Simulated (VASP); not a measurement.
# PIr2 (Fm-3m) in VASP: single point with LDA

Aim: the single point of PIr2 with LDA.

All numbers are computed with VASP 6.6.1; they aren't measurements. Logs are shortened: lines on timing, memory, paths and dates and some standing lists are left out, and cuts for length are marked.

## 1. The cell of the first run

It takes space group Fm-3m (No. 225, cubic). Conventional cell: a = 5.456 Å, b = 5.456 Å, c = 5.456 Å, α = 90.00°, β = 90.00°, γ = 90.00°. Ir (site symmetry -43m) has 4 P at 2.36 Å and 6 Ir at 2.73 Å within 3.1 Å. Within 3.1 Å of P (site symmetry m-3m) lie 8 Ir at 2.36 Å.

## 2. Single point, LDA (13.53 Å³/atom)

INCAR reads:

```
SYSTEM = PIr2
  PREC = Accurate
  ENCUT = 500
  EDIFF = 1E-6
  ISMEAR = 0
  SIGMA = 0.05
  LREAL = .FALSE.
  LASPH = .TRUE.
  NELM = 120
  ALGO = Normal
  ISIF = 2
  LWAVE = .FALSE.
  LCHARG = .FALSE.
  NBANDS = 18
  GGA_COMPAT = .FALSE.
```

KPOINTS reads:

```
Automatic mesh
0
G
  12 12 12
  0 0 0
```

POSCAR reads:

```
PIr2
1.0
    0.0000000000      2.7279570137      2.7279570137
    2.7279570137      0.0000000000      2.7279570137
    2.7279570137      2.7279570137      0.0000000000
Ir P
2 1
Direct
    0.2500000000      0.2500000000      0.2500000000
    0.7500000000      0.7500000000      0.7500000000
    0.0000000000      0.0000000000      0.0000000000
```

Potentials or basis: VASP PAW LDA potentials, release 64 (Ir, P).

On the command line:

```sh
$ cat potpaw_LDA.64/Ir/POTCAR potpaw_LDA.64/P/POTCAR > POTCAR
$ mpirun -np 1 vasp_std > vasp.out
```

OUTCAR:

```text
SYSTEM = PIr2
   PREC = Accurate
   ENCUT = 500
   EDIFF = 1E-6
   ISMEAR = 0
   LREAL = .FALSE.
   LASPH = .TRUE.
   NELM = 120
   ISIF = 2

 ion  position               nearest neighbor table
   1  0.250  0.250  0.250-   3 2.36   3 2.36   3 2.36   3 2.36   2 2.73   2 2.73   2 2.73   2 2.73
                             2 2.73   2 2.73
   2  0.750  0.750  0.750-   3 2.36   3 2.36   3 2.36   3 2.36   1 2.73   1 2.73   1 2.73   1 2.73
                             1 2.73   1 2.73
   3  0.000  0.000  0.000-   1 2.36   2 2.36   2 2.36   2 2.36   2 2.36   1 2.36   1 2.36   1 2.36

  LATTYP: Found a face centered cubic cell.
 ALAT       =     5.4559140274

  Lattice vectors:

 A1 = (   0.0000000000,   2.7279570137,   2.7279570137)
 A2 = (   2.7279570137,   0.0000000000,   2.7279570137)
 A3 = (   2.7279570137,   2.7279570137,   0.0000000000)

Analysis of symmetry for initial positions (statically):
=====================================================================
 Subroutine PRICEL returns:
 Original cell was already a primitive cell.

 Routine SETGRP: Setting up the symmetry group for a
 face centered cubic supercell.

 Subroutine GETGRP returns: Found 48 space group operations
 (whereof 48 operations were pure point group operations)
 out of a pool of 48 trial point group operations.

The static configuration has the point symmetry O_h .

Analysis of symmetry for dynamics (positions and initial velocities):
=====================================================================
 Subroutine PRICEL returns:
 Original cell was already a primitive cell.

 Routine SETGRP: Setting up the symmetry group for a
 face centered cubic supercell.

 Subroutine GETGRP returns: Found 48 space group operations
 (whereof 48 operations were pure point group operations)
 out of a pool of 48 trial point group operations.

The dynamic configuration has the point symmetry O_h .

 Subroutine INISYM returns: Found 48 space group operations
 (whereof 48 operations are pure point group operations),
 and found     1 'primitive' translations

----------------------------------------------------------------------------------------

                                     Primitive cell

  volume of cell :      40.6015

  direct lattice vectors                    reciprocal lattice vectors
     0.000000000  2.727957014  2.727957014    -0.183287346  0.183287346  0.183287346
     2.727957014  0.000000000  2.727957014     0.183287346 -0.183287346  0.183287346
     2.727957014  2.727957014  0.000000000     0.183287346  0.183287346 -0.183287346

  length of vectors
     3.857913806  3.857913806  3.857913806     0.317462995  0.317462995  0.317462995

  position of ions in fractional coordinates (direct lattice)
     0.250000000  0.250000000  0.250000000
     0.750000000  0.750000000  0.750000000
     0.000000000  0.000000000  0.000000000

  ion indices of the primitive-cell ions
   primitive index   ion index
                 1           1
                 2           2
                 3           3

----------------------------------------------------------------------------------------

 KPOINTS: Automatic mesh

Automatic generation of k-mesh.
 Grid dimensions read from file:
 generate k-points for:   12   12   12

 Generating k-lattice:

  Cartesian coordinates                     Fractional coordinates (reciprocal lattice)
    -0.015273945  0.015273945  0.015273945     0.083333333  0.000000000  0.000000000
     0.015273945 -0.015273945  0.015273945     0.000000000  0.083333333  0.000000000
     0.015273945  0.015273945 -0.015273945     0.000000000  0.000000000  0.083333333

  Length of vectors
     0.026455250  0.026455250  0.026455250

  Shift w.r.t. Gamma in fractional coordinates (k-lattice)
     0.000000000  0.000000000  0.000000000

 Subroutine IBZKPT returns following result:
 ===========================================

 Found     72 irreducible k-points:

 Following reciprocal coordinates:
            Coordinates               Weight
  0.000000  0.000000  0.000000      1.000000
  0.083333  0.000000  0.000000      8.000000
  0.166667  0.000000  0.000000      8.000000
  0.250000  0.000000  0.000000      8.000000
  0.333333  0.000000  0.000000      8.000000
  0.416667  0.000000  0.000000      8.000000
[... 16 lines left out ...]
  0.500000  0.166667  0.000000     24.000000
 -0.416667  0.166667  0.000000     24.000000
 [... further k-points ...]
   k-points           NKPTS =     72   k-points in BZ     NKDIM =     72   number of bands    NBANDS=     18
   number of dos      NEDOS =    301   number of ions     NIONS =      3
   total plane-waves  NPLWV =  21952
   dimension x,y,z NGX =    28 NGY =   28 NGZ =   28
   dimension x,y,z NGXF=    56 NGYF=   56 NGZF=   56
   ions per type =               2   1
   NGX,Y,Z   is equivalent  to a cutoff of  12.07, 12.07, 12.07 a.u.
   NGXF,Y,Z  is equivalent  to a cutoff of  24.13, 24.13, 24.13 a.u.
 SYSTEM =  PIr2
   PREC   = accura    normal or accurate (medium, high low for compatibility)
   ISTART =      0    job   : 0-new  1-cont  2-samecut
   ICHARG =      2    charge: 1-file 2-atom 10-const
   ISPIN  =      1    spin polarized calculation?
   LNONCOLLINEAR =      F non collinear calculations
   LSORBIT =      F    spin-orbit coupling
   LASPH  =      T    aspherical Exc in radial PAW
   ENCUT  =  500.0 eV  36.75 Ry    6.06 a.u.   7.03  7.03  7.03*2*pi/ulx,y,z
   NELM   =    120;   NELMIN=  2; NELMDL= -5     # of ELM steps
   EDIFF  = 0.1E-05   stopping-criterion for ELM
   LREAL  =      F    real-space projection
   EDIFFG = 0.1E-04   stopping-criterion for IOM
   NSW    =      0    number of steps for IOM
   IBRION =     -1    ionic relax: 0-MD 1-quasi-New 2-CG
   NFREE  =      0    steps in history (QN), initial steepest desc. (CG)
   ISIF   =      2    stress and relaxation
   ISYM   =      2    0-nonsym 1-usesym 2-fastsym
   POTIM  = 0.5000    time-step for ionic-motion
   TEBEG  =    0.0;   TEEND  =   0.0 temperature during run
   PSTRESS=    0.0 pullay stress
   NELECT =      23.0000    total number of electrons
   NUPDOWN=      -1.0000    fix difference up-down
   EMIN   =  10.00;   EMAX   =-10.00  energy-range for DOS
   EFERMI =   0.00;   METHOD = LEGACY
   ISMEAR =     0;   SIGMA  =   0.05  broadening in eV -4-tet -1-fermi 0-gaus
   EFERMI_NEDOS =   21; number of points for ismear=-14 and -15
   IALGO  =     38    algorithm
   IMIX   =      4    mixing-type and parameters
     AMIX     =   0.40;   BMIX     =  1.00
     AMIX_MAG =   1.60;   BMIX_MAG =  1.00
  volume/ion in A,a.u.               =      13.53        91.33
  Fermi-wavevector in a.u.,A,eV,Ry     =   1.354576  2.559777 24.964992  1.834875
  Thomas-Fermi vector in A             =   2.481736
   LORBIT       =      0    0 simple, 1 ext, 2 COOP (PROOUT), +10 PAW based schemes
   GGA     = CA    functional components
   LHFCALC =     F    Hartree Fock is set to
   AEXX    =    0.0000 exact exchange contribution
   IVDW    =     0    specifies the selected vdW correction
   LEPSILON=     F    determine dielectric tensor
   LRPA    =     F    only Hartree local field effects (RPA)
 non-spin polarized calculation
 Gauss-broadening in eV      SIGMA  =   0.05
  energy-cutoff  :      500.00
  volume of cell :       40.60
 maximum number of plane-waves:      1056
   NGX = 13   NGY = 13   NGZ = 13

 number of electron      22.9999998 magnetization

 Free energy of the ion-electron system (eV)
  ---------------------------------------------------
  ext. energy  EPLUGINS =         0.00000000
  ---------------------------------------------------
  free energy    TOTEN  =       -27.98681078 eV

  energy without entropy =      -27.98593424  energy(sigma->0) =      -27.98637251

 E-fermi :  10.5892     XC(G=0): -13.3605

 val. band max:       10.5430516564   @ k =   0.1667   0.0833   0.0000
 cond. band min:      10.6334016407   @ k =   0.4167   0.1667   0.0833
 fundamental gap:      0.0903499843
 Fermi energy:        10.5892246749

 k-point     1 :       0.0000    0.0000    0.0000
  band No.  band energies     occupation
      1      -4.2959      2.00000
      2       2.5556      2.00000
      3       2.5556      2.00000
      4       2.5556      2.00000
      5       4.1963      2.00000
      6       4.1963      2.00000
[... 10 lines left out ...]
     17      15.7067      0.00000
     18      15.7067      0.00000

 k-point     2 :       0.0833    0.0000    0.0000
  band No.  band energies     occupation
      1      -4.2018      2.00000
      2       2.5214      2.00000
      3       2.6193      2.00000
      4       2.6193      2.00000
      5       4.2797      2.00000
      6       4.2797      2.00000
[... 10 lines left out ...]
     17      16.2427      0.00000
     18      16.2427      0.00000

 k-point     3 :       0.1667    0.0000    0.0000
  band No.  band energies     occupation
      1      -3.9337      2.00000
      2       2.4474      2.00000
      3       2.8038      2.00000
      4       2.8038      2.00000
      5       4.5285      2.00000
      6       4.5285      2.00000
[... 10 lines left out ...]
     17      17.1940      0.00000
     18      17.1940      0.00000

 k-point     4 :       0.2500    0.0000    0.0000
  band No.  band energies     occupation
      1      -3.5374      2.00000
      2       2.3925      2.00000
      3       3.0867      2.00000
      4       3.0867      2.00000
      5       4.9362      2.00000
      6       4.9362      2.00000
[... 10 lines left out ...]
     17      18.0764      0.00000
     18      18.0764      0.00000

 k-point     5 :       0.3333    0.0000    0.0000
  band No.  band energies     occupation
      1      -3.0984      2.00000
      2       2.3997      2.00000
      3       3.4217      2.00000
      4       3.4217      2.00000
      5       5.4853      2.00000
      6       5.4853      2.00000
[... 10 lines left out ...]
     17      18.6486      0.00000
     18      18.6486      0.00000

 k-point     6 :       0.4167    0.0000    0.0000
  band No.  band energies     occupation
      1      -2.7427      2.00000
      2       2.4597      2.00000
      3       3.7206      2.00000
      4       3.7206      2.00000
      5       6.1209      2.00000
      6       6.1209      2.00000
[... 10 lines left out ...]
     17      18.8948      0.00000
     18      18.8948      0.00000

 k-point     7 :       0.5000    0.0000    0.0000
  band No.  band energies     occupation
      1      -2.6039      2.00000
      2       2.4984      2.00000
      3       3.8477      2.00000
      4       3.8477      2.00000
      5       6.5392      2.00000
      6       6.5392      2.00000
[... 10 lines left out ...]
     17      18.9532      0.00000
     18      18.9990      0.00000

 k-point     8 :       0.0833    0.0833    0.0000
  band No.  band energies     occupation
      1      -4.1710      2.00000
      2       2.4110      2.00000
      3       2.6929      2.00000
      4       2.6929      2.00000
      5       4.2512      2.00000
      6       4.3570      2.00000
[... 10 lines left out ...]
     17      16.2701      0.00000
     18      16.2701      0.00000
[... 229 lines left out ...]
     17      17.3886      0.00000
     18      17.3886      0.00000

 k-point    20 :       0.2500    0.1667    0.0000
  band No.  band energies     occupation
      1      -3.5335      2.00000
      2       1.9308      2.00000
      3       3.3572      2.00000
      4       3.3878      2.00000
      5       4.5902      2.00000
      6       5.0753      2.00000
[... 10 lines left out ...]
     17      18.0744      0.00000
     18      18.0852      0.00000

 k-point    21 :       0.3333    0.1667    0.0000
  band No.  band energies     occupation
      1      -3.1549      2.00000
      2       1.9320      2.00000
      3       3.5970      2.00000
      4       3.7139      2.00000
      5       4.9514      2.00000
      6       5.4485      2.00000
[... 10 lines left out ...]
     17      18.6142      0.00000
     18      18.7301      0.00000

 k-point    22 :       0.4167    0.1667    0.0000
  band No.  band energies     occupation
      1      -2.7783      2.00000
      2       2.0959      2.00000
      3       3.7064      2.00000
      4       3.9935      2.00000
      5       5.4622      2.00000
      6       5.7786      2.00000
[... 10 lines left out ...]
     17      18.8302      0.00000
     18      19.1756      0.00000

 k-point    23 :       0.5000    0.1667    0.0000
  band No.  band energies     occupation
      1      -2.5223      2.00000
      2       2.3948      2.00000
      3       3.5893      2.00000
      4       4.1219      2.00000
      5       5.8974      2.00000
      6       6.0392      2.00000
[... 10 lines left out ...]
     17      19.2222      0.00000
     18      19.5196      0.00000

 k-point    24 :      -0.4167    0.1667    0.0000
  band No.  band energies     occupation
      1      -2.4841      2.00000
      2       2.6178      2.00000
      3       3.4581      2.00000
      4       4.0052      2.00000
      5       5.8250      2.00000
      6       6.5903      2.00000
[... 10 lines left out ...]
     17      19.6198      0.00000
     18      19.8982      0.00000

 [... further k-points ...]

------------------------ aborting loop because EDIFF is reached ----------------------------------------

  FORCE on cell =-STRESS in cart. coord.  units (eV):
  Direction    XX          YY          ZZ          XY          YZ          ZX
  --------------------------------------------------------------------------------------
  -------------------------------------------------------------------------------------
  Total        2.9041621      2.9041621      2.9041621     -0.0000000      0.0000000      0.0000000
  in kB      114.6011235    114.6011235    114.6011235     -0.0000000      0.0000000      0.0000000
  external PRESSURE =     114.6011235 kB  Pullay stress =       0.0000000 kB

 VOLUME and BASIS-vectors are now :
 -----------------------------------------------------------------------------
  energy-cutoff  :      500.00
  volume of cell :       40.60
      direct lattice vectors                 reciprocal lattice vectors
     0.000000000  2.727957014  2.727957014    -0.183287346  0.183287346  0.183287346
     2.727957014  0.000000000  2.727957014     0.183287346 -0.183287346  0.183287346
     2.727957014  2.727957014  0.000000000     0.183287346  0.183287346 -0.183287346

 POSITION                                       TOTAL-FORCE (eV/Angst)
 -----------------------------------------------------------------------------------
      1.36398      1.36398      1.36398        -0.000000      0.000000      0.000000
      4.09194      4.09194      4.09194         0.000000      0.000000     -0.000000
      0.00000      0.00000      0.00000         0.000000     -0.000000     -0.000000
 -----------------------------------------------------------------------------------
    total drift:                                0.000000      0.000000     -0.000000

  FREE ENERGIE OF THE ION-ELECTRON SYSTEM (eV)
  ---------------------------------------------------
  free  energy   TOTEN  =       -27.9868107760 eV

  energy  without entropy=      -27.9859342383  energy(sigma->0) =      -27.98637251
```

It took 37 s on 1 thread of Intel Xeon 8481C, shared host; peak memory 0.18 GiB.

What came out:

```yaml
Free_energy: -27.9868 eV
Pressure: 11.5 GPa
Band_gap_on_the_k_mesh: zero (an odd number of electrons rules out a gap without spin polarisation)
```

Levels at points of the mesh, in eV from the Fermi level:
```csv
k point,band 9,band 10,band 11,band 12,band 13,band 14,band 15,band 16
"(0.00, 0.00, 0.00)",-0.59,0.49,1.72,1.72,4.61,4.61,4.61,5.12
"(0.50, 0.00, 0.00)",-3.05,-2.83,-2.83,-2.68,4.11,4.66,4.66,8.36
"(0.50, 0.50, 0.00)",-2.64,-0.98,-0.98,-0.07,1.56,1.83,5.75,6.87
```

Caveat: the cell stands under pressure; spin-orbit coupling is left out, which moves the levels of the heavy elements.

The gap in the log of VASP goes by the Fermi energy; the results here count the filled bands.